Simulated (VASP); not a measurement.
# KBr (P1) in VASP: a series of runs, part 2 of 2

VASP 6.6.1.

## (3) Single point, PBEsol

Input file INCAR:

```
SYSTEM = KBr
  PREC = Accurate
  ENCUT = 400
  EDIFF = 1E-6
  ISMEAR = 1
  SIGMA = 0.15
  LREAL = .FALSE.
  LASPH = .TRUE.
  NELM = 120
  ALGO = Normal
  ISIF = 2
  LWAVE = .FALSE.
  LCHARG = .FALSE.
  GGA = PS
  NBANDS = 24
  GGA_COMPAT = .FALSE.
```

Input file KPOINTS:

```
regular mesh
0
G
  3 3 3
  0 0 0
```

Input file POSCAR:

```
KBr
1.0
   -3.1509790000      0.0117440000      3.1837740000
    3.1611990000      0.0054090000      3.1939940000
   -0.0063350000      6.4181390000      0.0171530000
K Br
2 2
Direct
    0.0319253082      0.0211490341      0.9702177959
    0.4088623856      0.5127931932      0.5202113294
    0.0112611749      0.0295039398      0.4863614144
    0.5006327547      0.6515119704      0.0383097874
```

Potentials or basis: VASP PAW PBE potentials, release 64 (K_sv, Br).

The run is started by

```sh
cat potpaw_PBE.64/K_sv/POTCAR potpaw_PBE.64/Br/POTCAR > POTCAR
mpirun -np 1 vasp_std > vasp.out
```

OUTCAR:

```text
SYSTEM = KBr
   PREC = Accurate
   ENCUT = 400
   EDIFF = 1E-6
   ISMEAR = 1
   LREAL = .FALSE.
   LASPH = .TRUE.
   NELM = 120
   ISIF = 2
   GGA = PS

 ion  position               nearest neighbor table
   1  0.032  0.021  0.970-   4 2.70   4 2.95   3 3.11
   2  0.409  0.513  0.520-   3 2.83   3 2.92   4 3.18
   3  0.011  0.030  0.486-   2 2.83   2 2.92   1 3.11
   4  0.501  0.652  0.038-   1 2.70   1 2.95   2 3.18

  Warning from LATTYP: Got some problem with cell dimensions!
  Tried to take original basis but could not verify dimensions!
  LATTYP: Found a triclinic cell.
[... 570 lines left out ...]
  --------------------------------------------------------------------------------------
  -------------------------------------------------------------------------------------
  Total        5.2368681      1.0387848      3.5052757     -0.6386294     -0.1064469     -0.2597340
  in kB       64.9471091     12.8829044     43.4720754     -7.9202170     -1.3201439     -3.2211952
  external PRESSURE =      40.4340296 kB  Pullay stress =       0.0000000 kB

 VOLUME and BASIS-vectors are now :
 -----------------------------------------------------------------------------
  energy-cutoff  :      400.00
  volume of cell :      129.19
      direct lattice vectors                 reciprocal lattice vectors
    -3.150979000  0.011744000  3.183774000    -0.158678780 -0.000576354  0.157050489
     3.161199000  0.005409000  3.193994000     0.158170204 -0.000262250  0.156541912
    -0.006335000  6.418139000  0.017153000     0.000157052  0.155809681 -0.000419302

 POSITION                                       TOTAL-FORCE (eV/Angst)
 -----------------------------------------------------------------------------------
     -0.03989      6.22748      0.18584         1.504723      0.123593      0.312895
      0.32943      3.34636      2.94851        -0.562304      0.010821      0.929941
      0.05470      3.12183      0.13843         0.569828     -0.060136     -0.793074
      0.48183      0.25528      3.67548        -1.512248     -0.074278     -0.449762
 -----------------------------------------------------------------------------------
    total drift:                               -0.000168      0.000156     -0.000183

  FREE ENERGIE OF THE ION-ELECTRON SYSTEM (eV)
  ---------------------------------------------------
  free  energy   TOTEN  =       -12.1456998474 eV

  energy  without entropy=      -12.1632225331  energy(sigma->0) =      -12.15154074
```

OSZICAR:

```text
N       E                     dE             d eps       ncg     rms          rms(c)
DAV:   1     0.196300202320E+03    0.19630E+03   -0.12033E+04   672   0.948E+02
DAV:   2     0.288003987002E+01   -0.19342E+03   -0.18327E+03   832   0.268E+02
DAV:   3    -0.121852752371E+02   -0.15065E+02   -0.15010E+02  1112   0.642E+01
DAV:   4    -0.125311861631E+02   -0.34591E+00   -0.34513E+00   960   0.903E+00
DAV:   5    -0.125378314481E+02   -0.66453E-02   -0.66449E-02  1008   0.114E+00    0.707E+00
DAV:   6    -0.121649336638E+02    0.37290E+00   -0.55248E-01   816   0.342E+00    0.493E+00
DAV:   7    -0.121373372015E+02    0.27596E-01   -0.43638E-01   864   0.306E+00    0.171E+00
DAV:   8    -0.121445395658E+02   -0.72024E-02   -0.73100E-02   928   0.163E+00    0.419E-01
DAV:   9    -0.121446104539E+02   -0.70888E-04   -0.19595E-03   896   0.272E-01    0.183E-01
DAV:  10    -0.121456569753E+02   -0.10465E-02   -0.12693E-03   800   0.186E-01    0.477E-02
DAV:  11    -0.121456706353E+02   -0.13660E-04   -0.53872E-05   952   0.481E-02    0.154E-02
DAV:  12    -0.121456980657E+02   -0.27430E-04   -0.28014E-05   816   0.313E-02    0.494E-03
DAV:  13    -0.121456994839E+02   -0.14182E-05   -0.21327E-06   784   0.892E-03    0.219E-03
DAV:  14    -0.121456998474E+02   -0.36348E-06   -0.78476E-07   624   0.602E-03
   1 F= -.12145700E+02 E0= -.12151541E+02  d E =0.175227E-01
```

Wall time 21 s (1 thread of Intel Xeon Platinum 8488C (Sapphire Rapids), shared host); peak memory 0.19 GiB.

What came out:

* Free energy: -12.1457 eV
* Pressure: 4.0 GPa
* Largest force: 1.579 eV/Å
* Band gap on the k mesh: 4.44 eV

Forces in eV/Å, atoms in the order of the input:
```
K    1.505  0.124  0.313
K   -0.562  0.011  0.930
Br   0.570 -0.060 -0.793
Br  -1.512 -0.074 -0.450
```

Stress tensor (GPa, compression positive):
```
 6.49 -0.79 -0.32
-0.79  1.29 -0.13
-0.32 -0.13  4.35
```

Levels at points of the mesh, in eV from the valence-band top:
```
           k point  band 13  band 14  band 15  band 16  band 17  band 18  band 19  band 20
(0.00, 0.00, 0.00)    -0.38    -0.16    -0.04     0.00     4.44     6.03     7.30     7.55
```

Caveat: the k points lie up to 0.47 Å⁻¹ apart; the PAW data sets were made with another functional, which shifts forces and pressure a little.
